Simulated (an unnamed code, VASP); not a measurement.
**One calculation of CuAu, two programs**

INCAR

```
SYSTEM = CuAu
PREC = Accurate
ENCUT = 600
EDIFF = 1E-6
ISMEAR = 0
SIGMA = 0.15
LREAL = .FALSE.
LASPH = .TRUE.
NELM = 120
ALGO = Normal
ISIF = 2
LWAVE = .FALSE.
LCHARG = .FALSE.
GGA = PS
NBANDS = 18
GGA_COMPAT = .FALSE.
```

The input KPOINTS:

```
regular mesh
0
G
  18 18 14
  0 0 0
```

POSCAR

```
CuAu
1.0
    2.8000000000      0.0000000000      0.0000000000
    0.0000000000      2.8000000000      0.0000000000
    0.0000000000      0.0000000000      3.6700000000
Cu Au
1 1
Direct
    0.5000000000      0.5000000000      0.5000000000
   -0.1071428571      0.0000000000      0.0000000000
```

Input for the unnamed code:

```yaml
crystal:
  lattice:
    - [2.8, 0.0, 0.0]
    - [0.0, 2.8, 0.0]
    - [0.0, 0.0, 3.67]
  atoms:
    - { symbol: Cu, position: [0.5, 0.5, 0.5] }
    - { symbol: Au, position: [-0.1071428571, 0.0, 0.0] }
basis:
  ecutwfc: 420
kpoints:
  mp_grid: { grid: [18, 18, 14] }
hamiltonian:
  xc: pbesol
scf:
  occupations: { method: gaussian, width: 0.15 }
output:
  forces: true
  stress: true
  eigenvalues: true
```

Alike in both runs: task single point; functional PBEsol; k mesh 18 × 18 × 14; occupations gaussian, width 0.15 eV; no spin polarisation.

|  | VASP | unnamed code |
| --- | --- | --- |
| version | VASP 6.6.1 | unnamed code |
| potentials or method | VASP PAW PBE potentials, release 64 (Cu, Au) | scalar-relativistic, plane waves, PAW |
| plane-wave cutoff (eV) | 600 | 420 |
| valence electrons in the cell | 22 | 38 |

|  | VASP | unnamed code | unnamed code less VASP |
| --- | --- | --- | --- |
| gap on the k mesh at the Fermi level (eV) | none | none | - |
| pressure (GPa) | 1.9 | 1.9 | -0.06 |
| traceless stress, the component that is largest in VASP (GPa) | -3.76 | -3.75 | +0.015 |
| rms of the force components (eV/Å) | 0.568 | 0.567 | -0.0009 |

VASP's potentials were made for PBE, not for PBEsol. Atom by atom the forces differ by 0.001 eV/Å (rms over components). A gap of «none» marks a metal or a gap that the smearing closes. With one functional, cell and mesh, what is left measures potentials, basis and numerics. VASP's potentials hold 22 valence electrons a cell and the unnamed code's 38, so a difference there can come from the potentials and not from the codes.

Neither program's run includes spin-orbit coupling.

Time and hardware:

- unnamed code: 45 s of wall time on 1 thread of an Arm Neoverse V1, started by `dft run input.yaml --threads 1 --pin off --max-ram 2560MiB --backend cpu --events-out ev --progress --plain --runs-dir out`.

Each run was timed once on a shared host, so it is rough. A run may also have computed things that aren't shown. The unnamed code was a development build.
